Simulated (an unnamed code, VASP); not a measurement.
# Two plane-wave programs on BeRe2

```
Be Re
1.0
     4.75397    0.00000    0.00000
     0.00000    5.36242    0.00000
     0.00000    0.00000    3.04785
Be Re
2 4
Direct
  0.00000 0.00000 0.00000
  0.50000 0.50000 0.50000
  0.22021 0.35274 0.00000
  0.77979 0.64726 0.00000
  0.72021 0.14726 0.50000
  0.27979 0.85274 0.50000
```

Alike in both runs: functional PBE; k mesh 8 × 8 × 12; occupations gaussian, width 0.1 eV; no spin polarisation.

The unnamed code relaxed the structure, and its values are those at the end. VASP's run is a single point on that final structure, the one shown.

```csv
,VASP,unnamed code
version,VASP 6.6.1,unnamed code
potentials or method,"VASP PAW PBE potentials, release 64 (Be, Re)","scalar-relativistic, plane waves, PAW"
plane-wave cutoff (eV),520,420
valence electrons in the cell,32,64
```

```csv
,VASP,unnamed code,unnamed code less VASP
gap on the k mesh at the Fermi level (eV),none,none,-
pressure (GPa),0.0,0.0,-0.02
rms of the force components (eV/Å),0.036,0.000,-0.0360
```

A gap of «none» marks a metal or a gap that the smearing closes. VASP's potentials hold 32 valence electrons a cell and the unnamed code's 64, so a difference there can come from the potentials and not from the codes.

Spin-orbit coupling is off throughout.

Time and hardware:

- unnamed code: 144 s of wall time on 1 thread of an Arm Neoverse V1, started by `dft run input.yaml --threads 1 --pin off --max-ram 2560MiB --backend cpu --events-out ev --progress --plain --runs-dir out`.

Each run was timed once on a host shared with other jobs, which can slow it. The unnamed code's time covers its whole relaxation, of 5 steps. The unnamed code was a development build. These times show the scale of the cost.
